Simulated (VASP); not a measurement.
Input of a VASP 6.6.1 run:

INCAR

```
SYSTEM = SiC
PREC = Accurate ; ENCUT = 520
EDIFF = 1E-6 ; ISMEAR = 0
SIGMA = 0.04 ; LREAL = .FALSE.
LASPH = .TRUE. ; NELM = 120
ALGO = Normal ; ISIF = 2
LWAVE = .FALSE. ; LCHARG = .FALSE.
LDIPOL = .TRUE. ; IDIPOL = 3
DIPOL = 0.5 0.5 0.383 ; GGA = RE
IVDW = 12 ; NBANDS = 26
GGA_COMPAT = .FALSE. ; NELMDL = -8
```

Contents of KPOINTS:

```
Automatic mesh
0
G
  6 6 1
  0 0 0
```

POSCAR

```
SiC
1.0
    6.1836484607      0.0000000000      0.0000000000
   -3.0918242303      5.3551966550      0.0000000000
    0.0000000000      0.0000000000     19.6000000000
Si C
4 4
Direct
    0.1666666667      0.3333333333      0.3846881655
    0.1701336976      0.8347514628      0.3846561607
    0.6682876163      0.3331342039      0.3822089564
    0.6680687090      0.8312909564      0.3846361881
    0.3349760297      0.1687967942      0.3818797778
    0.3349544818      0.6664546318      0.3842205861
    0.8326082712      0.1641497915      0.3818560648
    0.8372767266      0.6664524810      0.3818455264
```

Potentials or basis: VASP PAW PBE potentials, release 64 (Si, C).

Run with:

```bash
$ cat potpaw_PBE.64/Si/POTCAR potpaw_PBE.64/C/POTCAR > POTCAR
$ mpirun -np 1 vasp_std > vasp.out
```

(1) Predict the dispersion energy per atom.

(2) What does it give for the largest force?

Results:

(1) -0.260 eV.

(2) 0.265 eV/Å.

Caveat: the PAW data sets were made with another functional, which shifts forces and pressure a little.

The revPBE+D3(BJ) single point behind this (8 atoms in its input) took 15 min of wall time on one MPI rank of virtual AMD Turin. The host was shared with other jobs, which can slow a run.
